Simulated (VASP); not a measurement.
Set up this calculation in VASP 6.6.1, as the native input.

```
Task                   : single point
Functional             : PBE
Potentials or basis    : VASP PAW PBE potentials, release 64 (B, Ru_pv)
Cutoff                 : 500 eV
k mesh                 : 12 × 12 × 2
Occupations            : gaussian, width 0.1 eV
Spin                   : no spin polarisation
Dipole correction      : no
Further INCAR settings : ALGO = Normal; EDIFF = 1e-06; NBANDS = 70
```

The structure of BRu4 lies in POSCAR:

```
BRu4
1.0
    2.8735943545      0.0000000000      0.0000000000
   -1.4367971772      2.4886057111      0.0000000000
    0.0000000000      0.0000000000     19.0413740457
B Ru
2 8
Direct
    0.6666666667      0.3333333333      0.2500000000
    0.3333333333      0.6666666667      0.7500000000
    0.3333333333      0.6666666667      0.1735612218
    0.3333333333      0.6666666667      0.3264387782
    0.6666666667      0.3333333333      0.0576069981
    0.3333333333      0.6666666667      0.9423930019
    0.6666666667      0.3333333333      0.8264387782
    0.6666666667      0.3333333333      0.6735612218
    0.3333333333      0.6666666667      0.5576069981
    0.6666666667      0.3333333333      0.4423930019
```

These files were run (other wordings do the same):

INCAR

```
  ALGO = Normal
  EDIFF = 1E-6
  ENCUT = 500
  GGA = PE
  GGA_COMPAT = F
  ISIF = 2
  ISMEAR = 0
  LASPH = T
  LCHARG = F
  LREAL = F
  LWAVE = F
  NBANDS = 70
  NELM = 120
  PREC = Accurate
  SIGMA = 0.1
```

KPOINTS

```
k-points
0
Gamma
  12 12 2
```

Potentials or basis: VASP PAW PBE potentials, release 64 (B, Ru_pv).

Run with:

```sh
$ cat potpaw_PBE.64/B/POTCAR potpaw_PBE.64/Ru_pv/POTCAR > POTCAR
$ mpirun -np 1 vasp_std > vasp.out
```

It gave:

The pressure is -22.8 GPa, the largest force is 0.008 eV/Å and the band gap on the k mesh is zero (bands 59 and 60 overlap by 2.12 eV).

Caveat: the cell stands under tension.

Wall time 6.6 min on 1 thread of Oxide Virtual Turin-like Processor, on a shared host, peak memory 0.37 GiB.
